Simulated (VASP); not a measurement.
Input of a VASP 6.6.1 run:

Contents of POSCAR:

```
Ga14SiN16
1.0
    6.4372426900      0.0000000000      0.0000000000
   -3.2186213500      5.5748157000      0.0000000000
    0.0000000000      0.0000000000     10.4870679900
Si Ga N
1 14 16
Direct
    0.4354593100      0.1474091200      0.2971920400
    0.1292054000      0.3121471500      0.4921536100
    0.3241429600      0.1690791800      0.7541772600
    0.1643066800      0.3415278600      1.0003960700
    0.3524836700      0.6643752800      0.2584572300
    0.1679936900      0.8396026400      0.5006230800
    0.3347841000      0.6673365700      0.7448526900
    0.1903997300      0.8481249300      1.0162052000
    0.8437719300      0.1559642700      0.2368893000
    0.8232555400      0.1592861700      0.7537148800
    0.6667772900      0.3346692500      0.9773136000
    0.8533750200      0.6678789900      0.2613571700
    0.6604579500      0.8182752500      0.4943299900
    0.8448949000      0.6752534600      0.7538088100
    0.6774386100      0.8252331100      0.9999707600
    0.3135876600      0.1735773900      0.4325094900
    0.1256816500      0.3984002100      0.1687018200
    0.3173645400      0.1669113200      0.9453486000
    0.1472951200      0.3248576100      0.6813380600
    0.3146055500      0.6439464300      0.4467655900
    0.2383383000      0.8890385000      0.2103549200
    0.3469327300      0.6750574500      0.9298866900
    0.1759448300      0.8431264600      0.6860100500
    0.7479174900      0.1115835800      0.4058580900
    0.6507788300      0.3386369200      0.1945696900
    0.8318854300      0.1519577600      0.9416804200
    0.6619159700      0.3384956400      0.7683926600
    0.8571844100      0.6974159400      0.4387826400
    0.6833245300      0.8146544800      0.1818266300
    0.8663609500      0.6821704600      0.9479802100
    0.6701549500      0.8297134700      0.6833019800
```

The input INCAR.step1:

```
SYSTEM = Ga14SiN16
ALGO = Normal
EDIFF = 1E-5
ENCUT = 520
GGA = PE
GGA_COMPAT = .FALSE.
ISIF = 2
ISMEAR = -1
LASPH = .TRUE.
LREAL = Auto
LWAVE = .TRUE.
NBANDS = 154
NELECT = 268.0
NELM = 120
PREC = Accurate
SIGMA = 0.01
```

File INCAR.step2:

```
SYSTEM = Ga14SiN16
AEXX = 0.25
ALGO = Normal
EDIFF = 1E-6
ENCUT = 520
GGA = PE
GGA_COMPAT = .FALSE.
ISIF = 2
ISMEAR = -1
ISTART = 1
LASPH = .TRUE.
LCHARG = .TRUE.
LELF = .TRUE.
LHFCALC = .TRUE.
LREAL = Auto
LVHAR = .TRUE.
LWAVE = .FALSE.
NBANDS = 154
NELECT = 268.0
NELM = 120
PREC = Accurate
PRECFOCK = Fast
SIGMA = 0.01
```

The input KPOINTS:

```
k-points
0
G
  1 1 1
  0 0 0
```

Potentials or basis: VASP PAW PBE potentials, release 64 (Si, Ga_d, N).

Command:

```console
$ cat potpaw_PBE.64/Si/POTCAR potpaw_PBE.64/Ga_d/POTCAR potpaw_PBE.64/N/POTCAR > POTCAR
$ cp INCAR.step1 INCAR
$ mpirun -np 1 vasp_gam > vasp.out
$ cp INCAR.step2 INCAR
$ mpirun -np 1 vasp_gam > vasp.out
```

**Question.** Predict the largest force.

**Answer.** 0.347 eV/Å.

Forces on the atoms (eV/Å):
```
Si  -0.108  0.087 -0.006
Ga   0.132  0.126 -0.114
Ga   0.147  0.016  0.055
Ga  -0.055 -0.019  0.067
Ga  -0.079 -0.047 -0.110
Ga  -0.156 -0.101 -0.096
Ga  -0.022  0.054 -0.047
Ga  -0.053  0.067 -0.156
Ga  -0.006  0.068  0.078
Ga  -0.102  0.061  0.093
Ga   0.003  0.004 -0.187
Ga  -0.150 -0.008  0.179
Ga   0.063 -0.052 -0.177
Ga   0.011 -0.131  0.022
Ga   0.053  0.044  0.002
N   -0.026 -0.219 -0.269
N    0.039 -0.071  0.048
N    0.001 -0.007  0.080
N   -0.017 -0.048  0.083
N    0.045  0.011 -0.042
N    0.157  0.013  0.062
N    0.020 -0.005  0.055
N   -0.025 -0.011  0.120
N    0.195 -0.008 -0.062
N   -0.016 -0.180  0.264
N    0.021 -0.023  0.024
N    0.009  0.004 -0.123
N    0.035  0.280 -0.120
N   -0.033  0.041  0.013
N   -0.047  0.022  0.105
N   -0.035  0.031  0.160
```

Caveat: the k points lie up to 1.13 Å⁻¹ apart, too coarse for converged energies, forces and pressures; the cell carries a net charge on a neutralising background, which shifts energy and pressure; the PAW data sets were made with another functional, which shifts forces and pressure a little.

Run time: the PBE0 single point behind this (31 atoms in its input) took 9.4 min on one MPI rank of AMD EPYC 9755. The host was shared, so the time is rough.
